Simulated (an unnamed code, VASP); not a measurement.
## One calculation of CdHg2Te3, two programs

```
Cd Hg Te
1.0
     4.68905    0.00092   -0.00374
    -2.34378    4.06545    0.00264
    -0.01833    0.00449   23.08460
Cd Hg Te
2 4 6
Direct
  0.33347 0.66610 0.99989
  0.66593 0.33437 0.49991
  0.33123 0.66317 0.33378
  0.33424 0.66626 0.66656
  0.66816 0.33490 0.16652
  0.66770 0.33494 0.83378
  0.33435 0.66823 0.12453
  0.33251 0.66795 0.45877
  0.33412 0.66851 0.79149
  0.66460 0.33008 0.29146
  0.66711 0.33285 0.62456
  0.66657 0.33265 0.95875
```

Change from the starting cell: cell x1, atoms moved at random (sigma 0.1 Å) and cell strained at random (1.5 %), then relaxed without symmetry.

Alike in both runs: functional PBE; k mesh 6 × 6 × 1; occupations gaussian, width 0.2 eV; no spin polarisation.

The unnamed code relaxed the structure, and its values are those at the end. VASP's run is a single point on that final structure, the one shown.

```csv
,VASP,unnamed code
version,VASP 6.6.1,unnamed code
potentials or method,"VASP PAW PBE potentials, release 64 (Cd, Hg, Te)","scalar-relativistic, plane waves, PAW"
plane-wave cutoff (eV),520,420
valence electrons in the cell,108,216
```

The unnamed code gave:

- gap on the k mesh at the Fermi level (eV): none
- pressure (GPa): 0.0
- rms of the force components (eV/Å): 0.004

**Question.** Which values does VASP return?

**Answer.** gap on the k mesh at the Fermi level (eV): none; pressure (GPa): 0.1; rms of the force components (eV/Å): 0.004.

A gap of «none» marks a metal or a gap that the smearing closes. With one functional, cell and mesh, what is left measures potentials, basis and numerics. VASP's potentials hold 108 valence electrons a cell and the unnamed code's 216, so a difference there can come from the potentials and not from the codes.

Spin-orbit coupling is off throughout.

Time and hardware:

|  | unnamed code | VASP |
| --- | --- | --- |
| wall time | 211 s | not given |
| run on | 4 threads | 1 core |
| processor | Arm Neoverse V2 | Intel Xeon 6975P-C (Granite Rapids) |
| launch command | `dft run input.yaml --threads 4 --pin off --max-ram 8192MiB --backend cpu --events-out ev --progress --plain --runs-dir out` | `mpirun -np 1 vasp_std > vasp.out` |

Each run was timed once on a shared host, so it is rough. The unnamed code's time covers its whole relaxation, of 5 steps. The unnamed code was a development build.
